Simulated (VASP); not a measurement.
# Si16F (a cell with a defect) in VASP: single point with PBEsol

Aim: the single point of Si16F (a cell with a defect) with PBEsol.

All numbers are computed with VASP 6.6.1; they aren't measurements. Logs are shortened: lines on timing, memory, paths and dates and some standing lists are left out, and cuts for length are marked.

### Step 1. The cell of the first run

The cell holds a defect, 17 atoms: a = 7.679 Å, b = 7.679 Å, c = 7.679 Å, α = 60.00°, β = 60.00°, γ = 60.00°.

### Step 2. Single point, PBEsol, collinear spin

Contents of INCAR:

```
SYSTEM = Si16F
ALGO = Normal ; EDIFF = 1E-6
ENCUT = 520 ; GGA = PS
GGA_COMPAT = .FALSE. ; ISIF = 2
ISMEAR = -1 ; ISPIN = 2
LASPH = .TRUE. ; LCHARG = .FALSE.
LORBIT = 11 ; LREAL = .FALSE.
LWAVE = .FALSE. ; MAGMOM = 0 0 0 0 0 0 0 0 0 0 0 0 0 0 0 0 1
NBANDS = 54 ; NELM = 200
PREC = Accurate ; SIGMA = 0.02
```

Contents of KPOINTS:

```
k-points
0
G
  2 2 2
  0 0 0
```

Contents of POSCAR:

```
Si16F
1.0
    0.0000000000      5.4300000000      5.4300000000
    5.4300000000      0.0000000000      5.4300000000
    5.4300000000      5.4300000000      0.0000000000
Si F
16 1
Direct
    0.1020534070     -0.0042633517     -0.0143738490
    0.1748342541      0.1056261510      0.1340423573
   -0.0360405157      0.0516942910      0.4927440147
    0.1476058932      0.1146961326      0.6495027624
   -0.0691804788      0.5736187845      0.0222559853
    0.1400828729      0.6490883978      0.1574677716
   -0.0385267035      0.5413259669      0.5169981584
    0.0899815838      0.6447882136      0.6460589319
    0.5298066298     -0.0445395948      0.0086464088
    0.6966850829      0.1042725599      0.0575138122
    0.5248618785     -0.0178453039      0.4663351750
    0.5933425414      0.1188674033      0.6413904236
    0.5164456722      0.4664825046     -0.0184530387
    0.5885911602      0.6041896869      0.1286832413
    0.4512983425      0.4955893186      0.5103038674
    0.5920626151      0.6468876611      0.5997790055
    0.8623572744      0.3127992634      0.3725414365
```

Potentials or basis: VASP PAW PBE potentials, release 64 (Si, F).

Launch:

```sh
> cat potpaw_PBE.64/Si/POTCAR potpaw_PBE.64/F/POTCAR > POTCAR
> mpirun -np 1 vasp_std > vasp.out
```

OUTCAR:

```text
SYSTEM = Si16F
   EDIFF = 1E-6
   ENCUT = 520
   GGA = PS
   ISIF = 2
   ISMEAR = -1
   ISPIN = 2
   LASPH = .TRUE.
   LORBIT = 11
   LREAL = .FALSE.
   NELM = 200
   PREC = Accurate

 ion  position               nearest neighbor table
   1  0.102  0.996  0.986-   2 2.10   4 2.16   6 2.24  10 2.61
   2  0.175  0.106  0.134-   1 2.10   9 2.24   3 2.33  17 2.52   5 2.99
   3  0.964  0.052  0.493-  17 1.67   2 2.33  12 2.35   8 2.55   4 2.58
   4  0.148  0.115  0.650-   1 2.16  11 2.41   3 2.58   7 2.69
   5  0.931  0.574  0.022-  14 2.25   8 2.39  17 2.40   6 2.68   2 2.99   9 3.01
   6  0.140  0.649  0.157-   1 2.24   7 2.29  13 2.47   5 2.68
   7  0.961  0.541  0.517-   8 2.27   6 2.29  16 2.35   4 2.69
   8  0.090  0.645  0.646-   7 2.27  15 2.28   5 2.39   3 2.55
   9  0.530  0.955  0.009-   2 2.24  14 2.25  10 2.34  12 2.34   5 3.01
  10  0.697  0.104  0.058-  13 2.31   9 2.34  11 2.57   1 2.61
  11  0.525  0.982  0.466-  16 2.12   4 2.41  12 2.42  10 2.57
  12  0.593  0.119  0.641-   9 2.34   3 2.35  15 2.37  11 2.42
  13  0.516  0.466  0.982-  14 2.26  10 2.31  16 2.43   6 2.47
  14  0.589  0.604  0.129-   9 2.25   5 2.25  13 2.26  15 2.40
  15  0.451  0.496  0.510-   8 2.28  12 2.37  14 2.40  16 2.41
  16  0.592  0.647  0.600-  11 2.12   7 2.35  15 2.41  13 2.43
  17  0.862  0.313  0.373-   3 1.67   5 2.40   2 2.52

  LATTYP: Found a face centered cubic cell.
 ALAT       =    10.8600000000

  Lattice vectors:

 A1 = (   0.0000000000,   5.4300000000,   5.4300000000)
 A2 = (   5.4300000000,   0.0000000000,   5.4300000000)
 A3 = (   5.4300000000,   5.4300000000,   0.0000000000)

Analysis of symmetry for initial positions (statically):
=====================================================================
 Subroutine PRICEL returns:
 Original cell was already a primitive cell.

 Routine SETGRP: Setting up the symmetry group for a
 face centered cubic supercell.

 Subroutine GETGRP returns: Found  1 space group operations
 (whereof  1 operations were pure point group operations)
 out of a pool of 48 trial point group operations.

The static configuration has the point symmetry C_1 .

Analysis of symmetry for dynamics (positions and initial velocities):
=====================================================================
 Subroutine PRICEL returns:
 Original cell was already a primitive cell.

 Routine SETGRP: Setting up the symmetry group for a
 face centered cubic supercell.

 Subroutine GETGRP returns: Found  1 space group operations
 (whereof  1 operations were pure point group operations)
 out of a pool of 48 trial point group operations.

The dynamic configuration has the point symmetry C_1 .

Analysis of structural, dynamic, and magnetic symmetry:
[... 169 lines left out ...]

  energy without entropy =      -89.70556066  energy(sigma->0) =      -89.70948328

 E-fermi :   6.1130     XC(G=0):  -9.7261

 val. band max:        6.1040105215   @ k =   0.0000   0.0000   0.5000
 cond. band min:       6.1288207499   @ k =   0.0000   0.5000   0.5000
 fundamental gap:      0.0248102284
 Fermi energy:         6.1129734011

 spin component 1

 k-point     1 :       0.0000    0.0000    0.0000
  band No.  band energies     occupation
      1     -19.5536      1.00000
      2      -6.1136      1.00000
      3      -4.4794      1.00000
      4      -4.1228      1.00000
      5      -3.8913      1.00000
      6      -3.5050      1.00000
[... 389 lines left out ...]
     46       9.7384      0.00000
     47       9.9469      0.00000
 Fermi energy:         6.1129734011

 spin component 2

 k-point     1 :       0.0000    0.0000    0.0000
  band No.  band energies     occupation
      1     -19.5536      1.00000
      2      -6.1136      1.00000
      3      -4.4794      1.00000
      4      -4.1227      1.00000
      5      -3.8913      1.00000
      6      -3.5050      1.00000
[... 389 lines left out ...]
     46       9.7384      0.00000
     47       9.9469      0.00000
 [bands above 47 left out]

------------------------ aborting loop because EDIFF is reached ----------------------------------------

  FORCE on cell =-STRESS in cart. coord.  units (eV):
  Direction    XX          YY          ZZ          XY          YZ          ZX
  --------------------------------------------------------------------------------------
  -------------------------------------------------------------------------------------
  Total        9.5501125      7.1490962      8.8110895      0.0407928     -1.5893812      2.7560889
  in kB       47.7847795     35.7710953     44.0870166      0.2041100     -7.9526006     13.7903194
  external PRESSURE =      42.5476304 kB  Pullay stress =       0.0000000 kB

 VOLUME and BASIS-vectors are now :
 -----------------------------------------------------------------------------
  energy-cutoff  :      520.00
  volume of cell :      320.21
      direct lattice vectors                 reciprocal lattice vectors
     0.000000000  5.430000000  5.430000000    -0.092081031  0.092081031  0.092081031
     5.430000000  0.000000000  5.430000000     0.092081031 -0.092081031  0.092081031
     5.430000000  5.430000000  0.000000000     0.092081031  0.092081031 -0.092081031

 POSITION                                       TOTAL-FORCE (eV/Angst)
 -----------------------------------------------------------------------------------
     10.75880      5.90610      5.96100        -0.147610     -1.717648     -2.299806
      1.30140      1.67720      1.52290         2.487235      0.868686      1.729955
      2.95630      7.90990      5.51500         0.000073      2.260444     -0.407895
      4.14960      4.32830      1.42430        -1.550777     -3.102603      1.256833
      3.23560      5.17520      8.16910        -1.182340      1.917551      1.636687
      4.37960      1.61570      4.28520        -2.252408     -0.670566     -1.402646
[... 9 lines left out ...]
      6.76940      6.47170      6.72750        -1.373050      1.870989     -2.329837
      3.72140      6.70550      6.38110         1.355096     -0.906152      1.325800
 -----------------------------------------------------------------------------------
    total drift:                               -0.000356      0.000221     -0.000180

  FREE ENERGIE OF THE ION-ELECTRON SYSTEM (eV)
  ---------------------------------------------------
  free  energy   TOTEN  =       -89.7134058942 eV

  energy  without entropy=      -89.7055606642  energy(sigma->0) =      -89.70948328

 total charge

# of ion       s       p       d       tot
------------------------------------------
    1        0.774   1.020   0.000   1.794
    2        0.796   0.952   0.000   1.748
    3        0.736   0.872   0.000   1.608
    4        0.767   0.883   0.000   1.649
    5        0.794   0.806   0.000   1.601
    6        0.766   0.887   0.000   1.653
[... 9 lines left out ...]
   16        0.754   0.971   0.000   1.725
   17        1.761   4.379   0.000   6.140
--------------------------------------------------
tot         13.982  19.138   0.000  33.120

 magnetization (x)

# of ion       s       p       d       tot
------------------------------------------
    1       -0.000  -0.000   0.000  -0.000
    2        0.000   0.000   0.000   0.000
    3        0.000   0.000   0.000   0.000
    4        0.000   0.000   0.000   0.000
    5        0.000   0.000   0.000   0.000
    6        0.000   0.000   0.000   0.000
[... 9 lines left out ...]
   16        0.000   0.000   0.000   0.000
   17       -0.000  -0.000   0.000  -0.000
--------------------------------------------------
tot          0.000   0.000   0.000   0.000
```

It took 12 min on 1 thread of Oxide Virtual Turin-like, shared host; peak memory 0.7 GiB.

Results:

| Property | Result |
| --- | --- |
| Free energy | -89.7134 eV |
| Pressure | 4.3 GPa |
| Largest force | 3.689 eV/Å |
| Net moment | 0.00 μB per cell |
| Valence electrons inside the program's atomic spheres | Si 1.79, 1.75, 1.61, 1.65, 1.60, 1.68, 1.69, 1.73, 1.63, 1.70, 1.74 (each value once); F 6.14 |

Forces on the atoms (eV/Å):
```
Si  -0.148 -1.718 -2.300
Si   2.487  0.869  1.730
Si   0.000  2.260 -0.408
Si  -1.551 -3.103  1.257
Si  -1.182  1.918  1.637
Si  -2.252 -0.671 -1.403
Si  -0.946  0.999 -1.010
Si   1.400 -0.075 -0.315
Si  -0.168 -0.823  1.029
Si   0.526  1.823 -0.528
Si   1.909 -1.970  2.424
Si  -0.755  0.018 -0.951
Si   0.331 -1.536 -0.106
Si   0.503  0.642 -0.663
Si  -0.137  0.401  0.612
Si  -1.373  1.871 -2.330
F    1.355 -0.906  1.326
```

Caveat: the k points lie up to 0.50 Å⁻¹ apart; the atoms stand as in a frame of molecular dynamics; the PAW data sets were made with another functional, which shifts forces and pressure a little.
